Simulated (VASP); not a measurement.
# Zn (Fm-3m) in VASP: notebook

Runs on Zn. Level: PBEsol. Tasks: single point, relaxation of cell and atoms.

Program: VASP 6.6.1. These are calculated values, not measurements. Logs are shortened: lines on timing, memory, paths and dates and some standing lists are left out, and cuts for length are marked.

## Step 1: The cell of the first run

Symmetry: Fm-3m, No. 225, cubic system. The conventional cell has a = 3.843 Å, b = 3.843 Å, c = 3.843 Å, α = 90.00°, β = 90.00°, γ = 90.00°. Within 3.6 Å of Zn (site symmetry m-3m) lie 12 Zn at 2.72 Å.

This isn't the form of Zn at room conditions, which is hcp.

## Step 2: Single point, PBEsol

Input file INCAR:

```
SYSTEM = Zn
PREC     = Accurate       ! precision mode
ENCUT    = 500            ! plane-wave cutoff, eV
EDIFF    = 1E-6           ! SCF threshold, eV
ISMEAR   = -1             ! smearing method
SIGMA    = 0.1            ! smearing width, eV
LREAL    = .False.        ! projectors in reciprocal space
LASPH    = .True.         ! aspherical terms in the spheres
NELM     = 120            ! most SCF steps
ALGO     = Normal         ! electronic algorithm
ISIF     = 2              ! what is computed and relaxed
LWAVE    = .False.        ! write WAVECAR
LCHARG   = .False.        ! write CHGCAR
GGA      = PS             ! functional
NBANDS   = 12             ! bands
GGA_COMPAT= .False.
```

Input file KPOINTS:

```
regular mesh
0
Gamma
  14 14 14
  0 0 0
```

Input file POSCAR:

```
Zn
1.0
    0.0000000000      1.9215189282      1.9215189282
    1.9215189282      0.0000000000      1.9215189282
    1.9215189282      1.9215189282      0.0000000000
Zn
1
Direct
    0.0000000000      0.0000000000      0.0000000000
```

Potentials or basis: VASP PAW PBE potentials, release 64 (Zn).

Command:

```
cat potpaw_PBE.64/Zn/POTCAR > POTCAR
mpirun -np 1 vasp_std > vasp.out
```

OUTCAR:

```text
SYSTEM = Zn
   PREC = Accurate
   ENCUT = 500
   EDIFF = 1E-6
   ISMEAR = -1
   LREAL = .False.
   LASPH = .True.
   NELM = 120
   ISIF = 2
   GGA = PS

 ion  position               nearest neighbor table
   1  0.000  0.000  0.000-

  LATTYP: Found a face centered cubic cell.
 ALAT       =     3.8430378564

  Lattice vectors:

 A1 = (   0.0000000000,   1.9215189282,   1.9215189282)
 A2 = (   1.9215189282,   0.0000000000,   1.9215189282)
 A3 = (   1.9215189282,   1.9215189282,   0.0000000000)

Analysis of symmetry for initial positions (statically):
=====================================================================
 Subroutine PRICEL returns:
 Original cell was already a primitive cell.

 Routine SETGRP: Setting up the symmetry group for a
 face centered cubic supercell.

 Subroutine GETGRP returns: Found 48 space group operations
 (whereof 48 operations were pure point group operations)
 out of a pool of 48 trial point group operations.

The static configuration has the point symmetry O_h .

Analysis of symmetry for dynamics (positions and initial velocities):
=====================================================================
 Subroutine PRICEL returns:
 Original cell was already a primitive cell.

 Routine SETGRP: Setting up the symmetry group for a
 face centered cubic supercell.

 Subroutine GETGRP returns: Found 48 space group operations
 (whereof 48 operations were pure point group operations)
 out of a pool of 48 trial point group operations.

The dynamic configuration has the point symmetry O_h .

 Subroutine INISYM returns: Found 48 space group operations
 (whereof 48 operations are pure point group operations),
 and found     1 'primitive' translations

----------------------------------------------------------------------------------------

                                     Primitive cell

  volume of cell :      14.1894

  direct lattice vectors                    reciprocal lattice vectors
     0.000000000  1.921518928  1.921518928    -0.260210812  0.260210812  0.260210812
     1.921518928  0.000000000  1.921518928     0.260210812 -0.260210812  0.260210812
     1.921518928  1.921518928  0.000000000     0.260210812  0.260210812 -0.260210812

  length of vectors
     2.717438129  2.717438129  2.717438129     0.450698347  0.450698347  0.450698347

  position of ions in fractional coordinates (direct lattice)
     0.000000000  0.000000000  0.000000000

  ion indices of the primitive-cell ions
   primitive index   ion index
                 1           1

----------------------------------------------------------------------------------------

 KPOINTS: regular mesh

Automatic generation of k-mesh.
 Grid dimensions read from file:
 generate k-points for:   14   14   14

 Generating k-lattice:

  Cartesian coordinates                     Fractional coordinates (reciprocal lattice)
    -0.018586487  0.018586487  0.018586487     0.071428571  0.000000000  0.000000000
     0.018586487 -0.018586487  0.018586487     0.000000000  0.071428571  0.000000000
     0.018586487  0.018586487 -0.018586487     0.000000000  0.000000000  0.071428571

  Length of vectors
     0.032192739  0.032192739  0.032192739

  Shift w.r.t. Gamma in fractional coordinates (k-lattice)
     0.000000000  0.000000000  0.000000000

 Subroutine IBZKPT returns following result:
 ===========================================

 Found    104 irreducible k-points:

 Following reciprocal coordinates:
            Coordinates               Weight
  0.000000  0.000000  0.000000      1.000000
  0.071429  0.000000  0.000000      8.000000
  0.142857  0.000000  0.000000      8.000000
  0.214286  0.000000  0.000000      8.000000
  0.285714  0.000000  0.000000      8.000000
  0.357143  0.000000  0.000000      8.000000
[... 16 lines left out ...]
  0.214286  0.142857  0.000000     24.000000
  0.285714  0.142857  0.000000     24.000000
 [... further k-points ...]
   k-points           NKPTS =    104   k-points in BZ     NKDIM =    104   number of bands    NBANDS=     12
   number of dos      NEDOS =    301   number of ions     NIONS =      1
   total plane-waves  NPLWV =   8000
   dimension x,y,z NGX =    20 NGY =   20 NGZ =   20
   dimension x,y,z NGXF=    40 NGYF=   40 NGZF=   40
   ions per type =               1
   NGX,Y,Z   is equivalent  to a cutoff of  12.24, 12.24, 12.24 a.u.
   NGXF,Y,Z  is equivalent  to a cutoff of  24.47, 24.47, 24.47 a.u.
 SYSTEM =  Zn
   PREC   = accura    normal or accurate (medium, high low for compatibility)
   ISTART =      0    job   : 0-new  1-cont  2-samecut
   ICHARG =      2    charge: 1-file 2-atom 10-const
   ISPIN  =      1    spin polarized calculation?
   LNONCOLLINEAR =      F non collinear calculations
   LSORBIT =      F    spin-orbit coupling
   LASPH  =      T    aspherical Exc in radial PAW
   ENCUT  =  500.0 eV  36.75 Ry    6.06 a.u.   4.95  4.95  4.95*2*pi/ulx,y,z
   NELM   =    120;   NELMIN=  2; NELMDL= -5     # of ELM steps
   EDIFF  = 0.1E-05   stopping-criterion for ELM
   LREAL  =      F    real-space projection
   EDIFFG = 0.1E-04   stopping-criterion for IOM
   NSW    =      0    number of steps for IOM
   IBRION =     -1    ionic relax: 0-MD 1-quasi-New 2-CG
   NFREE  =      0    steps in history (QN), initial steepest desc. (CG)
   ISIF   =      2    stress and relaxation
   ISYM   =      2    0-nonsym 1-usesym 2-fastsym
   POTIM  = 0.5000    time-step for ionic-motion
   TEBEG  =    0.0;   TEEND  =   0.0 temperature during run
   PSTRESS=    0.0 pullay stress
   NELECT =      12.0000    total number of electrons
   NUPDOWN=      -1.0000    fix difference up-down
   EMIN   =  10.00;   EMAX   =-10.00  energy-range for DOS
   EFERMI =   0.00;   METHOD = LEGACY
   ISMEAR =    -1;   SIGMA  =   0.10  broadening in eV -4-tet -1-fermi 0-gaus
   EFERMI_NEDOS =   21; number of points for ismear=-14 and -15
   IALGO  =     38    algorithm
   IMIX   =      4    mixing-type and parameters
     AMIX     =   0.40;   BMIX     =  1.00
     AMIX_MAG =   1.60;   BMIX_MAG =  1.00
  volume/ion in A,a.u.               =      14.19        95.75
  Fermi-wavevector in a.u.,A,eV,Ry     =   1.548153  2.925585 32.610146  2.396778
  Thomas-Fermi vector in A             =   2.653144
   LORBIT       =      0    0 simple, 1 ext, 2 COOP (PROOUT), +10 PAW based schemes
   GGA     = PS    functional components
   LHFCALC =     F    Hartree Fock is set to
   AEXX    =    0.0000 exact exchange contribution
   IVDW    =     0    specifies the selected vdW correction
   LEPSILON=     F    determine dielectric tensor
   LRPA    =     F    only Hartree local field effects (RPA)
 non-spin polarized calculation
  energy-cutoff  :      500.00
  volume of cell :       14.19
 maximum number of plane-waves:       370
   NGX =  9   NGY =  9   NGZ =  9

 number of electron      12.0000009 magnetization

 Free energy of the ion-electron system (eV)
  ---------------------------------------------------
  ext. energy  EPLUGINS =         0.00000000
  ---------------------------------------------------
  free energy    TOTEN  =        -1.56967993 eV

  energy without entropy =       -1.56191210  energy(sigma->0) =       -1.56579601

 E-fermi :   3.3771     XC(G=0): -12.0805

 val. band max:        3.2309018814   @ k =  -0.3571   0.2857   0.1429
 cond. band min:       3.4745346057   @ k =  -0.3571   0.4286   0.1429
 fundamental gap:      0.2436327243
 Fermi energy:         3.3770739169

 k-point     1 :       0.0000    0.0000    0.0000
  band No.  band energies     occupation
      1      -7.5183      2.00000
      2      -4.3694      2.00000
      3      -4.3694      2.00000
      4      -4.3694      2.00000
      5      -3.9346      2.00000
      6      -3.9346      2.00000
      7      22.5889      0.00000
      8      22.5889      0.00000
      9      22.5889      0.00000
     10      22.8245      0.00000
     11      25.2829      0.00000
     12      25.2829      0.00000

 k-point     2 :       0.0714    0.0000    0.0000
  band No.  band energies     occupation
      1      -7.3571      2.00000
      2      -4.3843      2.00000
      3      -4.3497      2.00000
      4      -4.3497      2.00000
      5      -3.9403      2.00000
      6      -3.9403      2.00000
      7      19.8685      0.00000
      8      22.0645      0.00000
      9      22.0645      0.00000
     10      22.7086      0.00000
     11      26.0840      0.00000
     12      26.0840      0.00000

 k-point     3 :       0.1429    0.0000    0.0000
  band No.  band energies     occupation
      1      -6.8858      2.00000
      2      -4.4121      2.00000
      3      -4.3047      2.00000
      4      -4.3047      2.00000
      5      -3.9453      2.00000
      6      -3.9453      2.00000
      7      16.2175      0.00000
      8      21.2106      0.00000
      9      21.2106      0.00000
     10      22.5512      0.00000
     11      27.7547      0.00000
     12      27.7547      0.00000
[... 286 lines left out ...]
 k-point    23 :       0.2143    0.1429    0.0000
  band No.  band energies     occupation
      1      -6.1430      2.00000
      2      -4.5607      2.00000
      3      -4.2017      2.00000
      4      -4.1750      2.00000
      5      -4.0004      2.00000
      6      -3.8425      2.00000
      7      15.4473      0.00000
      8      17.4191      0.00000
      9      19.4963      0.00000
     10      21.2926      0.00000
     11      21.6313      0.00000
     12      30.1026      0.00000

 k-point    24 :       0.2857    0.1429    0.0000
  band No.  band energies     occupation
      1      -5.4750      2.00000
      2      -4.5660      2.00000
      3      -4.2608      2.00000
      4      -4.1524      2.00000
      5      -3.7749      2.00000
      6      -3.7078      2.00000
      7      12.0833      0.00000
      8      16.7439      0.00000
      9      19.0320      0.00000
     10      19.4482      0.00000
     11      23.6642      0.00000
     12      29.6264      0.00000

 [... further k-points ...]

------------------------ aborting loop because EDIFF is reached ----------------------------------------

  FORCE on cell =-STRESS in cart. coord.  units (eV):
  Direction    XX          YY          ZZ          XY          YZ          ZX
  --------------------------------------------------------------------------------------
  -------------------------------------------------------------------------------------
  Total        0.0347726      0.0347726      0.0347726     -0.0000000      0.0000000     -0.0000000
  in kB        3.9262988      3.9262988      3.9262988     -0.0000000      0.0000000     -0.0000000
  external PRESSURE =       3.9262988 kB  Pullay stress =       0.0000000 kB

 VOLUME and BASIS-vectors are now :
 -----------------------------------------------------------------------------
  energy-cutoff  :      500.00
  volume of cell :       14.19
      direct lattice vectors                 reciprocal lattice vectors
     0.000000000  1.921518928  1.921518928    -0.260210812  0.260210812  0.260210812
     1.921518928  0.000000000  1.921518928     0.260210812 -0.260210812  0.260210812
     1.921518928  1.921518928  0.000000000     0.260210812  0.260210812 -0.260210812

 POSITION                                       TOTAL-FORCE (eV/Angst)
 -----------------------------------------------------------------------------------
      0.00000      0.00000      0.00000         0.000000      0.000000      0.000000
 -----------------------------------------------------------------------------------
    total drift:                                0.000000      0.000000      0.000000

  FREE ENERGIE OF THE ION-ELECTRON SYSTEM (eV)
  ---------------------------------------------------
  free  energy   TOTEN  =        -1.5696799259 eV

  energy  without entropy=       -1.5619121026  energy(sigma->0) =       -1.56579601
```

It took 14 s on 1 thread of Intel Xeon (Emerald Rapids), shared host; peak memory 0.13 GiB.

What came out:

```yaml
Free_energy: -1.5697 eV
Pressure: 0.4 GPa
Band_gap_on_the_k_mesh: zero (bands 6 and 7 overlap by 2.75 eV)
```

Caveat: the PAW data sets were made with another functional, which shifts forces and pressure a little.

## Step 3: Relaxation of cell and atoms, PBEsol

This run uses another cell than the first one, of 15.21 Å³/atom.

Input file INCAR:

```
PREC = Accurate
ENCUT = 500
EDIFF = 1E-7
ISMEAR = -1
SIGMA = 0.1
LREAL = F
LASPH = T
NELM = 120
ALGO = Normal
ISIF = 3
LWAVE = F
LCHARG = F
GGA = PS
IBRION = 2
NSW = 80
EDIFFG = -0.01
GGA_COMPAT = F
NELMIN = 4
```

Input file KPOINTS:

```
Automatic mesh
0
Gamma
  14 14 14
```

Input file POSCAR:

```
Zn
1.0
    0.0000000000      1.9665497572      1.9665497572
    1.9665497572      0.0000000000      1.9665497572
    1.9665497572      1.9665497572      0.0000000000
Zn
1
Direct
    0.0000000000      0.0000000000      0.0000000000
```

Potentials or basis: VASP PAW PBE potentials, release 64 (Zn).

Command:

```
cat potpaw_PBE.64/Zn/POTCAR > POTCAR
mpirun -np 1 vasp_std > vasp.out
```

Run time: 31 s. Hardware: 1 thread of Intel Xeon 8481C, shared host; peak memory 0.13 GiB.

Results (log left out):

```
Free energy                           : -1.5698 eV
Relaxed volume                        : 14.25 Å³/atom
Relaxed cell                          : a = 2.722 Å, b = 2.722 Å, c = 2.722 Å, α = 60.00°, β = 60.00°, γ = 60.00°
Space group after relaxing (to 0.1 Å) : Fm-3m (No. 225)
Energy gained by relaxing             : 15.2 meV/atom
Ionic steps                           : 3
Pressure after relaxing               : 0.0 GPa
Band gap on the k mesh                : zero (bands 6 and 7 overlap by 2.76 eV)
```

Step by step:
| step | energy change (eV) | largest force (eV/Å) | pressure (GPa) | volume (Å³) |
| --- | --- | --- | --- | --- |
| 1 | 0.0000 | 0.0000 | -4.80 | 15.21 |
| 2 | -0.0152 | 0.0000 | 0.16 | 14.23 |
| 3 | -0.0152 | 0.0000 | 0.01 | 14.25 |

Final structure:
```xyz
1
Lattice="0.0000 1.9245 1.9245 1.9245 0.0000 1.9245 1.9245 1.9245 0.0000" Properties=species:S:1:pos:R:3 pbc="T T T"
Zn    0.0000    0.0000    0.0000
```

Levels at points of the mesh, in eV from the Fermi level:
```csv
k point,band 3,band 4,band 5,band 6,band 7,band 8,band 9,band 10
"(0.00, 0.00, 0.00)",-7.73,-7.73,-7.30,-7.30,19.15,19.15,19.15,19.41
"(0.50, 0.00, 0.00)",-7.74,-6.98,-6.98,-3.16,-1.25,15.99,15.99,17.90
"(0.50, 0.50, 0.00)",-7.00,-6.90,-6.90,-1.15,1.98,8.75,8.75,12.52
```

Caveat: the PAW data sets were made with another functional, which shifts forces and pressure a little.

The gap in the log of VASP goes by the Fermi energy; the results here count the filled bands.